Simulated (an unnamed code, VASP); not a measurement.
Two plane-wave programs on CaF2

```
Ca F
1.0
     0.00000    2.71959    2.71959
     2.71959    0.00000    2.71959
     2.71959    2.71959    0.00000
Ca F
1 2
Cartesian
  0.0000 0.0000 0.0000
  1.3598 1.3598 1.3598
  4.0794 4.0794 4.0794
```

Alike in both runs: task single point; functional PBE-based screened hybrid with a share of 0.35 of exact exchange and HFSCREEN = 0.3; k mesh 4 × 4 × 4; no spin polarisation.

```csv
,VASP,unnamed code
version,VASP 6.6.1,unnamed code
potentials or method,"VASP PAW PBE potentials, release 64 (Ca_sv, F)",plane waves
plane-wave cutoff (eV),520,420
occupations,"gaussian, width 0.01 eV",fixed
valence electrons in the cell,24,24
```

The unnamed code gave:

* gap on the k mesh at the Fermi level (eV): 9.92
* pressure (GPa): 0.6

Task: Which values does VASP return?

Result: gap on the k mesh at the Fermi level (eV): 9.88; pressure (GPa): 1.1.

VASP's potentials were made for PBE, not for PBE-based screened hybrid. The unnamed code's warnings: stress exchange threshold loose, stress scf threshold loose.

The k mesh is coarse, so the values compare programs but aren't converged.

Run times:

- unnamed code: 3.1 s of wall time on 4 threads of an Arm Neoverse V1, started by `dft run input.yaml --threads 4 --pin off --max-ram 3686MiB --backend cpu --events-out ev --progress --plain --runs-dir out`.

Each run was timed once on a host shared with other jobs, which can slow it. A run may also have computed things that aren't shown. The unnamed code was a development build.
